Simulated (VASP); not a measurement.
## MgO2: single point with r2SCAN

Crystal: MgO2.

```
CELL_PARAMETERS angstrom
-1.60476 -2.77953 0.00000
1.60476 -2.77953 0.00000
0.00000 -2.77953 10.48194
ATOMIC_POSITIONS crystal
Mg 0.58335 0.58335 0.83330
Mg 0.25002 0.25002 0.16663
Mg 0.41668 0.41668 0.49997
O 0.86896 0.86896 0.26209
O 0.03562 0.03562 0.59542
O 0.20229 0.20229 0.92875
O 0.79774 0.79774 0.40451
O 0.96441 0.96441 0.73785
O 0.63108 0.63108 0.07118
```

This cell differs from its parent crystal: the part above a cut slid along it.

```
Program                : VASP 6.6.1
Task                   : single point
Functional             : r2SCAN
Potentials or basis    : VASP PAW PBE potentials, release 64 (Mg, O)
Cutoff                 : 660 eV
k mesh                 : 8 × 8 × 2
Occupations            : gaussian, width 0.05 eV
Spin                   : no spin polarisation
Dipole correction      : no
Further INCAR settings : ALGO = Normal; EDIFF = 1e-06; NBANDS = 31
```

The pressure is -5.6 GPa and the largest force is 1.149 eV/Å. The band gap on the k mesh is zero (bands 21 and 22 overlap by 0.27 eV).

Forces in eV/Å, atoms in the order of the input:
```
Mg   0.000  0.099  1.145
Mg   0.000 -0.099 -1.145
Mg   0.000  0.000  0.000
O    0.000 -0.107  0.382
O    0.000  0.009  0.039
O    0.000 -0.475 -0.722
O    0.000 -0.009 -0.039
O    0.000  0.107 -0.382
O    0.000  0.475  0.722
```

Stress tensor (GPa, compression positive):
```
-4.69  0.00  0.00
 0.00 -3.97 -0.67
 0.00 -0.67 -8.21
```

Levels at points of the mesh, in eV from the Fermi level:
```
           k point  band 18  band 19  band 20  band 21  band 22  band 23  band 24  band 25
(0.00, 0.00, 0.00)    -0.73    -0.70    -0.54    -0.53     0.12     3.10     4.50     5.17
(0.50, 0.00, 0.00)    -1.71    -1.18    -0.73     0.08     0.25     4.13     4.39     8.54
(0.50, 0.50, 0.00)    -1.31    -1.17    -1.02    -0.30    -0.06     4.08     4.42     8.49
(0.00, 0.00, 0.50)    -0.90    -0.77    -0.59    -0.40     0.09     3.30     4.18     5.40
(0.50, 0.00, 0.50)    -1.74    -1.12    -0.75     0.14     0.32     4.05     4.46     8.54
(0.50, 0.50, 0.50)    -1.52    -1.49    -0.79    -0.32    -0.12     4.10     4.43     8.56
```

Run time: 16 min on 1 thread of Oxide Virtual Turin-like Processor (shared host), peak memory 0.33 GiB.

Caveat: the cell differs from its parent crystal (the part above a cut slid along it); the cell stands under tension; semilocal functionals underestimate gaps, and a narrow one can read as zero; the PAW data sets were made with another functional, which shifts forces and pressure a little.
